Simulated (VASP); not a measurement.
Runs of VASP 6.6.1 on RbBr. The structure is that of space group Fm-3m (No. 225), or close to it. The cells are those of the table. 

```csv
task,level,potentials or basis,spin,cell,k mesh,cutoff (eV),gap on the mesh (eV),pressure (GPa),moment (μB),relaxed volume (Å³/atom)
single point,PBE,"VASP PAW PBE potentials, release 64 (Rb_sv, Br)",off,"a = 4.962 Å, angles 60.0°, 2 atoms",5 × 5 × 5,520,4.19,0.0,-,-
single point,LDA,"VASP PAW LDA potentials, release 64 (Rb_sv, Br)",off,"a = 4.910 Å, angles 60.0°, 2 atoms",7 × 7 × 7,500,3.87,-1.6,-,-
relaxation of cell and atoms,PBE,"VASP PAW PBE potentials, release 64 (Rb_sv, Br)",off,"relaxed from a = 4.847 Å, angles 60.0°, 2 atoms",5 × 5 × 5,600,4.18,0.0,-,43.41
single point,PBE,"VASP PAW PBE potentials, release 64 (Rb_sv, Br)","non-collinear, zero start, SOC","a = 4.962 Å, angles 60.0°, 2 atoms",5 × 5 × 5,520,-,0.0,0.00,-
relaxation of cell and atoms,PBE,"VASP PAW PBE potentials, release 64 (Rb_sv, Br)","non-collinear, zero start, SOC","relaxed from a = 4.847 Å, angles 60.0°, 2 atoms",5 × 5 × 5,600,-,-0.1,0.00,(a)
single point,PBE,"VASP PAW PBE potentials, release 64 (Rb_sv, Br)",off,"a = 4.910 Å, angles 60.0°, 2 atoms",7 × 7 × 7,500,(b),0.4,-,-
single point,PBE,"VASP PAW PBE potentials, release 64 (Rb_sv, Br)","non-collinear, zero start, SOC","a = 4.847 Å, angles 60.0°, 2 atoms",5 × 5 × 5,520,-,1.0,0.00,-
single point,PBE,"VASP PAW PBE potentials, release 64 (Rb_sv, Br)",off,"a = 4.847 Å, angles 60.0°, 2 atoms",5 × 5 × 5,520,4.36,1.0,-,-
```

Alike in all rows: smearing fermi-dirac 0.05 eV.

Q: Fill in the values left out.

A: (a) 43.53; (b) 4.26.

Caveats: an odd mesh through Γ misses points on the zone boundary, where band edges can lie (at least some runs).

A k mesh can miss the band edges, and rows without SOC leave out spin-orbit coupling on Br, Rb.

Wall times with 2 atoms in the input: PBE single point (3 runs), 13 to 43 s each; LDA single point, 35 s; PBE cell relaxation, 41 s; PBE single point with spin-orbit coupling (2 runs), 53 to 82 s each; PBE cell relaxation with spin-orbit coupling, 2.7 min. They ran on one MPI rank of Intel Xeon Platinum 8375C (Ice Lake) or Intel Xeon Platinum 8488C (Sapphire Rapids). Launch command of the longest: `mpirun -np 1 vasp_ncl > vasp.out`. Each time covers all that its run computed. The hosts were shared with other jobs.
